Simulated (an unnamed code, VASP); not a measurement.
HC4: VASP beside the unnamed code

Contents of INCAR:

```
SYSTEM = HC4
ALGO     = Normal         ! electronic algorithm
DIPOL    = 0.5 0.5 0.256
EDIFF    = 1E-6           ! SCF threshold, eV
ENCUT    = 520            ! plane-wave cutoff, eV
GGA      = PE             ! functional
IDIPOL   = 3            
ISIF     = 2              ! what is computed and relaxed
ISMEAR   = 0              ! smearing method
IVDW     = 12             ! dispersion correction
LASPH    = .True.         ! aspherical terms in the spheres
LCHARG   = .True.         ! write CHGCAR
LDIPOL   = .True.       
LELF     = .True.         ! ELF
LREAL    = .False.        ! projectors in reciprocal space
LVACPOTAV= .True.       
LVHAR    = .True.       
LWAVE    = .False.        ! write WAVECAR
NBANDS   = 28             ! bands
NELM     = 100            ! most SCF steps
PREC     = Accurate       ! precision mode
SIGMA    = 0.1            ! smearing width, eV
```

KPOINTS

```
k-points
0
Gamma
  6 6 1
  0 0 0
```

The input POSCAR:

```
HC4
1.0
    4.9314011428      0.0000000001      0.0000000000
   -2.4657005715      4.2707186659      0.0000000000
    0.0000000000      0.0000000000     18.0000000000
C H
8 2
Direct
    0.1666666667      0.3333333333      0.2222222222
    0.1666666667      0.8333333333      0.2222222222
    0.6666666667      0.3333333333      0.2222222222
    0.6666666667      0.8333333333      0.2222222222
    0.3333333333      0.1666666667      0.2222222222
    0.3333333333      0.6666666667      0.2222222222
    0.8333333333      0.1666666667      0.2222222222
    0.8333333333      0.6666666667      0.2222222222
    0.1568211181      0.1568221095      0.3888888889
    0.3431788819      0.3431778905      0.3888888889
```

Input for the unnamed code:

```yaml
crystal:
  lattice:
    - [4.9314011428, 1.0e-10, 0.0]
    - [-2.4657005715, 4.2707186659, 0.0]
    - [0.0, 0.0, 18.0]
  atoms:
    - { symbol: C, position: [0.1666666667, 0.3333333333, 0.2222222222] }
    - { symbol: C, position: [0.1666666667, 0.8333333333, 0.2222222222] }
    - { symbol: C, position: [0.6666666667, 0.3333333333, 0.2222222222] }
    - { symbol: C, position: [0.6666666667, 0.8333333333, 0.2222222222] }
    - { symbol: C, position: [0.3333333333, 0.1666666667, 0.2222222222] }
    - { symbol: C, position: [0.3333333333, 0.6666666667, 0.2222222222] }
    - { symbol: C, position: [0.8333333333, 0.1666666667, 0.2222222222] }
    - { symbol: C, position: [0.8333333333, 0.6666666667, 0.2222222222] }
    - { symbol: H, position: [0.1568211181, 0.1568221095, 0.3888888889] }
    - { symbol: H, position: [0.3431788819, 0.3431778905, 0.3888888889] }
basis:
  ecutwfc: 420
kpoints:
  mp_grid: { grid: [6, 6, 1] }
hamiltonian:
  xc: pbe
  pseudopotentials: { kind: paw, paw: { folder: soft_1 } }
  dispersion: d3bj
scf:
  occupations: { method: gaussian, width: 0.1 }
output:
  forces: true
  eigenvalues: true
efield:
  axis: 3
  dipole_correction: true
  ramp_width: 0.04
```

Alike in both runs: task single point; functional PBE; dispersion D3(BJ); k mesh 6 × 6 × 1; occupations gaussian, width 0.1 eV; no spin polarisation.

```csv
,VASP,unnamed code
version,VASP 6.6.1,unnamed code
potentials or method,"VASP PAW PBE potentials, release 64 (C, H)","scalar-relativistic, plane waves, PAW"
plane-wave cutoff (eV),520,420
valence electrons in the cell,34,34
```

|  | VASP | unnamed code | unnamed code less VASP |
| --- | --- | --- | --- |
| gap on the k mesh at the Fermi level (eV) | none | none | - |
| least direct gap on the mesh (eV) | 0.00 | 0.00 | 0.000 |
| rms of the force components (eV/Å) | 0.881 | 0.881 | 0.0000 |

Atom by atom the forces differ by 0.000 eV/Å (rms over components). A gap of «none» marks a metal or a gap that the smearing closes. The unnamed code's warnings: structure snapped to symmetry.

A gap of «none» marks a metal or a gap under the smearing width.

Run times:

|  | VASP | unnamed code |
| --- | --- | --- |
| wall time | not given | 11 s |
| run on | 1 core | 1 thread |
| processor | Intel Xeon 6975P-C (Granite Rapids) | Arm Neoverse V2 |
| launch command | `mpirun -np 1 vasp_std > vasp.out` | `dft run input.yaml --threads 1 --pin off --max-ram 3072MiB --backend cpu --events-out ev --progress --plain --runs-dir out` |

Each run was timed once on a shared host, so it is rough. A run may also have computed things that aren't shown. The unnamed code was a development build. These times show the scale of the cost.
